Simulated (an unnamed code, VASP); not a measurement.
**ZnCu2SnSe4: VASP beside the unnamed code**

Contents of INCAR:

```
ALGO     = Normal         # electronic algorithm
EDIFF    = 1E-6           # SCF threshold, eV
ENCUT    = 520            # plane-wave cutoff, eV
GGA      = PS             # functional
ISIF     = 2              # what is computed and relaxed
ISMEAR   = -1             # smearing method
LASPH    = T              # aspherical terms in the spheres
LCHARG   = F              # write CHGCAR
LREAL    = F              # projectors in reciprocal space
LWAVE    = F              # write WAVECAR
NBANDS   = 46             # bands
NELM     = 100            # most SCF steps
PREC     = Accurate       # precision mode
SIGMA    = 0.05           # smearing width, eV
```

File KPOINTS:

```
k-points
0
Gamma
  7 7 7
```

File POSCAR:

```
ZnCu2SnSe4
1.0
   -2.8441000000      2.8441000000      5.6689000000
    2.8441000000     -2.8441000000      5.6689000000
    2.8441000000      2.8441000000     -5.6689000000
Sn Se Zn Cu
1 4 1 2
Direct
    0.5000000000      0.5000000000      0.0000000000
    0.8873000000      0.3699000000      0.0000000000
    0.1127000000      0.1127000000      0.4826000000
    0.3699000000      0.8873000000      0.0000000000
    0.6301000000      0.6301000000      0.5174000000
    0.0000000000      0.0000000000      0.0000000000
    0.2500000000      0.7500000000      0.5000000000
    0.7500000000      0.2500000000      0.5000000000
```

Contents of input.yaml:

```yaml
crystal:
  lattice:
    - [-2.8441, 2.8441, 5.6689]
    - [2.8441, -2.8441, 5.6689]
    - [2.8441, 2.8441, -5.6689]
  atoms:
    - { symbol: Sn, position: [0.5, 0.5, 0.0] }
    - { symbol: Se, position: [0.8873, 0.3699, 0.0] }
    - { symbol: Se, position: [0.1127, 0.1127, 0.4826] }
    - { symbol: Se, position: [0.3699, 0.8873, 0.0] }
    - { symbol: Se, position: [0.6301, 0.6301, 0.5174] }
    - { symbol: Zn, position: [0.0, 0.0, 0.0] }
    - { symbol: Cu, position: [0.25, 0.75, 0.5] }
    - { symbol: Cu, position: [0.75, 0.25, 0.5] }
hamiltonian:
  xc: pbesol
  pseudopotentials: { kind: paw }
kpoints:
  mp_grid: { grid: [7, 7, 7] }
scf:
  occupations: { method: fermi_dirac, width: 0.05 }
  n_extra_bands: 20
output:
  forces: true
  stress: true
  eigenvalues: true
  dos: { projected: true, de: 0.05, nscf_kmesh: { grid: [11, 11, 11] } }
```

Alike in both runs: functional PBEsol; k mesh 7 × 7 × 7; occupations fermi-dirac, width 0.05 eV; no spin polarisation.

|  | VASP | unnamed code |
| --- | --- | --- |
| version | VASP 6.6.1 | unnamed code |
| potentials or method | VASP PAW PBE potentials, release 64 (Sn_d, Se, Zn, Cu) | unnamed-code PAW |
| plane-wave cutoff (eV) | 520 | 420 |
| valence electrons in the cell | 72 | 128 |
| task | single point | projected density of states |

The unnamed code gave:

| Item | Value |
| --- | --- |
| gap on the k mesh at the Fermi level (eV) | none |
| pressure (GPa) | -0.3 |
| traceless stress, the component that is largest in VASP (GPa) | 0.44 |
| rms of the force components (eV/Å) | 0.347 |

Question: Which values does VASP return?

Answer: gap on the k mesh at the Fermi level (eV): none; pressure (GPa): 0.0; traceless stress, the component that is largest in VASP (GPa): 0.44; rms of the force components (eV/Å): 0.342.

VASP's potentials were made for PBE, not for PBEsol. Atom by atom the forces differ by 0.006 eV/Å (rms over components). A gap of «none» marks a metal or a gap that the smearing closes. VASP's potentials hold 72 valence electrons a cell and the unnamed code's 128, so a difference there can come from the potentials and not from the codes.

Cost of the runs:

- unnamed code: 27 s of wall time on 4 threads of an AMD EPYC 9R45 (Zen 5), started by `dft run input.yaml --threads 4 --pin off --max-ram 11264MiB --backend cpu --events-out ev --progress --plain --runs-dir out`.

Each time is that of a single run on a shared host, so it is rough. A run may also have computed things that aren't shown. The unnamed code was a development build. These times show the scale of the cost.
